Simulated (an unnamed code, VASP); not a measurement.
# Two plane-wave programs on Zr

```
Zr
1.0
     2.90525    0.00000    0.00000
     0.00000    2.90525    0.00000
     0.00000    0.00000    2.90525
Zr
1
Cartesian
  0.0000 0.0000 0.0000
```

Alike in both runs: task single point; functional LDA; k mesh 13 × 13 × 13; occupations fermi-dirac, width 0.1 eV; no spin polarisation.

```csv
,VASP,unnamed code
version,VASP 6.6.1,unnamed code
potentials or method,"VASP PAW LDA potentials, release 64 (Zr_sv), cutoff 520 eV","plane waves (420 eV) with PAW, scalar-relativistic"
valence electrons in the cell,12,12
```

|  | VASP | unnamed code | unnamed code less VASP |
| --- | --- | --- | --- |
| pressure (GPa) | -4.7 | -4.8 | -0.06 |

LDA's correlation is that of Perdew and Zunger in VASP and of Perdew and Wang (1992) in the unnamed code.

Cost of the runs:

|  | VASP | unnamed code |
| --- | --- | --- |
| wall time | not given | 0.95 s |
| run on | 1 core | 2 threads |
| processor | AMD EPYC 7R13 (Zen 3) | Arm Neoverse V1 |
| launch command | `mpirun -np 1 vasp_std > vasp.out` | not recorded |

Each time is that of a single run on a shared host, so it is rough. A run may also have computed things that aren't shown. The unnamed code was a development build.
